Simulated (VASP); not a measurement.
# WSe2 in VASP: single point with PBEsol

Aim: the single point of WSe2 with PBEsol.

All numbers are computed with VASP 6.6.1; they aren't measurements. Logs are shortened: lines on timing, memory, paths and dates and some standing lists are left out, and cuts for length are marked.

**1. The cell of the first run**

The cell holds a slab with vacuum, 3 atoms: a = 3.318 Å, b = 3.318 Å, c = 16.658 Å, α = 90.00°, β = 90.00°, γ = 120.00°.

**2. Single point, PBEsol**

Input file INCAR:

```
SYSTEM = WSe2
PREC = Accurate
ENCUT = 500
EDIFF = 1E-6
ISMEAR = 0
SIGMA = 0.05
LREAL = .False.
LASPH = .True.
NELM = 120
ALGO = Normal
ISIF = 2
LWAVE = .False.
LCHARG = .False.
GGA = PS
NBANDS = 20
GGA_COMPAT = .False.
```

Input file KPOINTS:

```
regular mesh
0
Gamma
  12 12 2
  0 0 0
```

Input file POSCAR:

```
WSe2
1.0
    3.3179375931      0.0000000000      0.0000000000
   -1.6589687966      2.8734182438      0.0000000000
    0.0000000000      0.0000000000     16.6581424200
W Se
1 2
Direct
    0.0054659671      0.0053409914      0.0001304895
    0.3386860929      0.6728032086      0.0986602218
    0.3225146066      0.6551891333      0.9012092887
```

Potentials or basis: VASP PAW PBE potentials, release 64 (W_sv, Se).

Command:

```bash
$ cat potpaw_PBE.64/W_sv/POTCAR potpaw_PBE.64/Se/POTCAR > POTCAR
$ mpirun -np 1 vasp_std > vasp.out
```

OUTCAR:

```text
SYSTEM = WSe2
   PREC = Accurate
   ENCUT = 500
   EDIFF = 1E-6
   ISMEAR = 0
   LREAL = .False.
   LASPH = .True.
   NELM = 120
   ISIF = 2
   GGA = PS

 ion  position               nearest neighbor table
   1  0.005  0.005  0.000-   3 2.49   2 2.52   2 2.52   2 2.52   3 2.53   3 2.56
   2  0.339  0.673  0.099-   1 2.52   1 2.52   1 2.52
   3  0.323  0.655  0.901-   1 2.49   1 2.53   1 2.56

  LATTYP: Found a hexagonal cell.
 ALAT       =     3.3179375931
 C/A-ratio  =     5.0206316281

  Lattice vectors:

 A1 = (   3.3179375931,   0.0000000000,   0.0000000000)
 A2 = (  -1.6589687966,   2.8734182438,   0.0000000000)
 A3 = (   0.0000000000,   0.0000000000,  16.6581424200)

Analysis of symmetry for initial positions (statically):
=====================================================================
 Subroutine PRICEL returns:
 Original cell was already a primitive cell.

 Routine SETGRP: Setting up the symmetry group for a
 hexagonal supercell.

 Subroutine GETGRP returns: Found  1 space group operations
 (whereof  1 operations were pure point group operations)
 out of a pool of 24 trial point group operations.

The static configuration has the point symmetry C_1 .

Analysis of symmetry for dynamics (positions and initial velocities):
=====================================================================
 Subroutine PRICEL returns:
 Original cell was already a primitive cell.

 Routine SETGRP: Setting up the symmetry group for a
 hexagonal supercell.

 Subroutine GETGRP returns: Found  1 space group operations
 (whereof  1 operations were pure point group operations)
 out of a pool of 24 trial point group operations.

The dynamic configuration has the point symmetry C_1 .

 Subroutine INISYM returns: Found  1 space group operations
 (whereof  1 operations are pure point group operations),
 and found     1 'primitive' translations

----------------------------------------------------------------------------------------

                                     Primitive cell

  volume of cell :     158.8158

  direct lattice vectors                    reciprocal lattice vectors
     3.317937593  0.000000000  0.000000000     0.301392046  0.174008779  0.000000000
    -1.658968797  2.873418244  0.000000000     0.000000000  0.348017558  0.000000000
     0.000000000  0.000000000 16.658142420     0.000000000  0.000000000  0.060030703

  length of vectors
     3.317937593  3.317937593 16.658142420     0.348017558  0.348017558  0.060030703

  position of ions in fractional coordinates (direct lattice)
     0.005465967  0.005340991  0.000130490
     0.338686093  0.672803209  0.098660222
     0.322514607  0.655189133  0.901209289

  ion indices of the primitive-cell ions
   primitive index   ion index
                 1           1
                 2           2
                 3           3

----------------------------------------------------------------------------------------

 KPOINTS: regular mesh

Automatic generation of k-mesh.
 Grid dimensions read from file:
 generate k-points for:   12   12    2

 Generating k-lattice:

  Cartesian coordinates                     Fractional coordinates (reciprocal lattice)
     0.025116004  0.014500732  0.000000000     0.083333333  0.000000000  0.000000000
     0.000000000  0.029001463  0.000000000     0.000000000  0.083333333  0.000000000
     0.000000000  0.000000000  0.030015351     0.000000000  0.000000000  0.500000000

  Length of vectors
     0.029001463  0.029001463  0.030015351

  Shift w.r.t. Gamma in fractional coordinates (k-lattice)
     0.000000000  0.000000000  0.000000000

 Subroutine IBZKPT returns following result:
 ===========================================

 Found    148 irreducible k-points:

 Following reciprocal coordinates:
            Coordinates               Weight
  0.000000  0.000000  0.000000      1.000000
  0.083333  0.000000  0.000000      2.000000
  0.000000  0.083333  0.000000      2.000000
 -0.083333  0.083333  0.000000      2.000000
  0.166667  0.000000  0.000000      2.000000
  0.000000  0.166667  0.000000      2.000000
[... 16 lines left out ...]
  0.166667  0.083333  0.000000      2.000000
 -0.083333  0.250000  0.000000      2.000000
 [... further k-points ...]
   k-points           NKPTS =    148   k-points in BZ     NKDIM =    148   number of bands    NBANDS=     20
   number of dos      NEDOS =    301   number of ions     NIONS =      3
   total plane-waves  NPLWV =  72576
   dimension x,y,z NGX =    24 NGY =   24 NGZ =  126
   dimension x,y,z NGXF=    48 NGYF=   48 NGZF=  252
   ions per type =               1   2
   NGX,Y,Z   is equivalent  to a cutoff of  12.03, 12.03, 12.57 a.u.
   NGXF,Y,Z  is equivalent  to a cutoff of  24.05, 24.05, 25.15 a.u.
 SYSTEM =  WSe2
   PREC   = accura    normal or accurate (medium, high low for compatibility)
   ISTART =      0    job   : 0-new  1-cont  2-samecut
   ICHARG =      2    charge: 1-file 2-atom 10-const
   ISPIN  =      1    spin polarized calculation?
   LNONCOLLINEAR =      F non collinear calculations
   LSORBIT =      F    spin-orbit coupling
   LASPH  =      T    aspherical Exc in radial PAW
   ENCUT  =  500.0 eV  36.75 Ry    6.06 a.u.   6.05  6.05 30.37*2*pi/ulx,y,z
   NELM   =    120;   NELMIN=  2; NELMDL= -5     # of ELM steps
   EDIFF  = 0.1E-05   stopping-criterion for ELM
   LREAL  =      F    real-space projection
   EDIFFG = 0.1E-04   stopping-criterion for IOM
   NSW    =      0    number of steps for IOM
   IBRION =     -1    ionic relax: 0-MD 1-quasi-New 2-CG
   NFREE  =      0    steps in history (QN), initial steepest desc. (CG)
   ISIF   =      2    stress and relaxation
   ISYM   =      2    0-nonsym 1-usesym 2-fastsym
   POTIM  = 0.5000    time-step for ionic-motion
   TEBEG  =    0.0;   TEEND  =   0.0 temperature during run
   PSTRESS=    0.0 pullay stress
   NELECT =      26.0000    total number of electrons
   NUPDOWN=      -1.0000    fix difference up-down
   EMIN   =  10.00;   EMAX   =-10.00  energy-range for DOS
   EFERMI =   0.00;   METHOD = LEGACY
   ISMEAR =     0;   SIGMA  =   0.05  broadening in eV -4-tet -1-fermi 0-gaus
   EFERMI_NEDOS =   21; number of points for ismear=-14 and -15
   IALGO  =     38    algorithm
   IMIX   =      4    mixing-type and parameters
     AMIX     =   0.40;   BMIX     =  1.00
     AMIX_MAG =   1.60;   BMIX_MAG =  1.00
  volume/ion in A,a.u.               =      52.94       357.25
  Fermi-wavevector in a.u.,A,eV,Ry     =   0.895574  1.692389 10.912587  0.802053
  Thomas-Fermi vector in A             =   2.017923
   LORBIT       =      0    0 simple, 1 ext, 2 COOP (PROOUT), +10 PAW based schemes
   GGA     = PS    functional components
   LHFCALC =     F    Hartree Fock is set to
   AEXX    =    0.0000 exact exchange contribution
   IVDW    =     0    specifies the selected vdW correction
   LEPSILON=     F    determine dielectric tensor
   LRPA    =     F    only Hartree local field effects (RPA)
 non-spin polarized calculation
 Gauss-broadening in eV      SIGMA  =   0.05
  energy-cutoff  :      500.00
  volume of cell :      158.82
 maximum number of plane-waves:      4086
   NGX = 13   NGY = 13   NGZ = 61

 number of electron      25.9999997 magnetization

 Free energy of the ion-electron system (eV)
  ---------------------------------------------------
  ext. energy  EPLUGINS =         0.00000000
  ---------------------------------------------------
  free energy    TOTEN  =       -23.20170062 eV

  energy without entropy =      -23.20170062  energy(sigma->0) =      -23.20170062

 E-fermi :  -0.7809     XC(G=0):  -4.7644

 val. band max:       -0.9994532228   @ k =   0.3333   0.3333   0.5000
 cond. band min:       0.4776993778   @ k =   0.3333   0.3333   0.0000
 fundamental gap:      1.4771526005
 Fermi energy:        -0.7809021981

 k-point     1 :       0.0000    0.0000    0.0000
  band No.  band energies     occupation
      1     -74.9677      2.00000
      2     -39.2044      2.00000
      3     -39.1074      2.00000
      4     -39.1008      2.00000
      5     -15.7876      2.00000
      6     -14.4291      2.00000
[... 12 lines left out ...]
     19       4.1102      0.00000
     20       4.2189      0.00000

 k-point     2 :       0.0833    0.0000    0.0000
  band No.  band energies     occupation
      1     -74.9671      2.00000
      2     -39.2016      2.00000
      3     -39.1164      2.00000
      4     -39.1100      2.00000
      5     -15.6856      2.00000
      6     -14.3798      2.00000
[... 12 lines left out ...]
     19       4.2461      0.00000
     20       4.5676      0.00000

 k-point     3 :       0.0000    0.0833    0.0000
  band No.  band energies     occupation
      1     -74.9671      2.00000
      2     -39.2015      2.00000
      3     -39.1220      2.00000
      4     -39.1046      2.00000
      5     -15.6842      2.00000
      6     -14.3816      2.00000
[... 12 lines left out ...]
     19       4.2487      0.00000
     20       4.5600      0.00000

 k-point     4 :      -0.0833    0.0833    0.0000
  band No.  band energies     occupation
      1     -74.9671      2.00000
      2     -39.2015      2.00000
      3     -39.1199      2.00000
      4     -39.1066      2.00000
      5     -15.6848      2.00000
      6     -14.3807      2.00000
[... 12 lines left out ...]
     19       4.2476      0.00000
     20       4.5650      0.00000

 k-point     5 :       0.1667    0.0000    0.0000
  band No.  band energies     occupation
      1     -74.9654      2.00000
      2     -39.1939      2.00000
      3     -39.1559      2.00000
      4     -39.1197      2.00000
      5     -15.3936      2.00000
      6     -14.2387      2.00000
[... 12 lines left out ...]
     19       4.6240      0.00000
     20       5.3055      0.00000

 k-point     6 :       0.0000    0.1667    0.0000
  band No.  band energies     occupation
      1     -74.9654      2.00000
      2     -39.1937      2.00000
      3     -39.1621      2.00000
      4     -39.1141      2.00000
      5     -15.3880      2.00000
      6     -14.2459      2.00000
[... 12 lines left out ...]
     19       4.6300      0.00000
     20       5.2991      0.00000

 k-point     7 :      -0.1667    0.1667    0.0000
  band No.  band energies     occupation
      1     -74.9654      2.00000
      2     -39.1938      2.00000
      3     -39.1593      2.00000
      4     -39.1167      2.00000
      5     -15.3906      2.00000
      6     -14.2426      2.00000
[... 12 lines left out ...]
     19       4.6276      0.00000
     20       5.3045      0.00000
[... 277 lines left out ...]
 k-point    20 :       0.0833    0.0833    0.0000
  band No.  band energies     occupation
      1     -74.9659      2.00000
      2     -39.1962      2.00000
      3     -39.1459      2.00000
      4     -39.1144      2.00000
      5     -15.4864      2.00000
      6     -14.2871      2.00000
[... 12 lines left out ...]
     19       4.5063      0.00000
     20       5.1458      0.00000

 k-point    21 :      -0.0833    0.1667    0.0000
  band No.  band energies     occupation
      1     -74.9659      2.00000
      2     -39.1962      2.00000
      3     -39.1488      2.00000
      4     -39.1117      2.00000
      5     -15.4843      2.00000
      6     -14.2898      2.00000
[... 12 lines left out ...]
     19       4.5101      0.00000
     20       5.1417      0.00000

 k-point    22 :      -0.1667    0.0833    0.0000
  band No.  band energies     occupation
      1     -74.9659      2.00000
      2     -39.1963      2.00000
      3     -39.1426      2.00000
      4     -39.1175      2.00000
      5     -15.4882      2.00000
      6     -14.2847      2.00000
[... 12 lines left out ...]
     19       4.5029      0.00000
     20       5.1529      0.00000

 k-point    23 :       0.1667    0.0833    0.0000
  band No.  band energies     occupation
      1     -74.9639      2.00000
      2     -39.1895      2.00000
      3     -39.1871      2.00000
      4     -39.1290      2.00000
      5     -15.1202      2.00000
      6     -14.1116      2.00000
[... 12 lines left out ...]
     19       4.9895      0.00000
     20       5.7773      0.00000

 k-point    24 :      -0.0833    0.2500    0.0000
  band No.  band energies     occupation
      1     -74.9639      2.00000
      2     -39.1948      2.00000
      3     -39.1868      2.00000
      4     -39.1244      2.00000
      5     -15.1126      2.00000
      6     -14.1214      2.00000
[... 12 lines left out ...]
     19       4.9985      0.00000
     20       5.7782      0.00000

 [... further k-points ...]

------------------------ aborting loop because EDIFF is reached ----------------------------------------

  FORCE on cell =-STRESS in cart. coord.  units (eV):
  Direction    XX          YY          ZZ          XY          YZ          ZX
  --------------------------------------------------------------------------------------
  -------------------------------------------------------------------------------------
  Total       -1.0400761     -0.6901387      0.8462849     -0.1067581     -0.7535735     -0.3238796
  in kB      -10.4925744     -6.9623097      8.5375553     -1.0770056     -7.6022571     -3.2673868
  external PRESSURE =      -2.9724429 kB  Pullay stress =       0.0000000 kB

 VOLUME and BASIS-vectors are now :
 -----------------------------------------------------------------------------
  energy-cutoff  :      500.00
  volume of cell :      158.82
      direct lattice vectors                 reciprocal lattice vectors
     3.317937593  0.000000000  0.000000000     0.301392046  0.174008779  0.000000000
    -1.658968797  2.873418244  0.000000000     0.000000000  0.348017558  0.000000000
     0.000000000  0.000000000 16.658142420     0.000000000  0.000000000  0.060030703

 POSITION                                       TOTAL-FORCE (eV/Angst)
 -----------------------------------------------------------------------------------
      0.00928      0.01535      0.00217        -0.251515     -0.444929     -0.065303
      0.00758      1.93325      1.64350         0.027549     -0.006167      0.294161
     -0.01685      1.88263     15.01247         0.223966      0.451096     -0.228859
 -----------------------------------------------------------------------------------
    total drift:                                0.000274      0.000470     -0.000015

  FREE ENERGIE OF THE ION-ELECTRON SYSTEM (eV)
  ---------------------------------------------------
  free  energy   TOTEN  =       -23.2017006207 eV

  energy  without entropy=      -23.2017006207  energy(sigma->0) =      -23.20170062
```

Run time: 11 min. Hardware: 1 thread of Oxide Virtual Turin-like, shared host; peak memory 0.54 GiB.

Results:

```yaml
Free_energy: -23.2017 eV
Largest_force: 0.553 eV/Å
Band_gap_on_the_k_mesh: 1.48 eV
```

Forces on the atoms (eV/Å):
```
W   -0.252 -0.445 -0.065
Se   0.028 -0.006  0.294
Se   0.224  0.451 -0.229
```

Caveat: there is no dipole correction, which matters where the two faces differ; the PAW data sets were made with another functional, which shifts forces and pressure a little; spin-orbit coupling is left out, which moves the levels of the heavy elements.
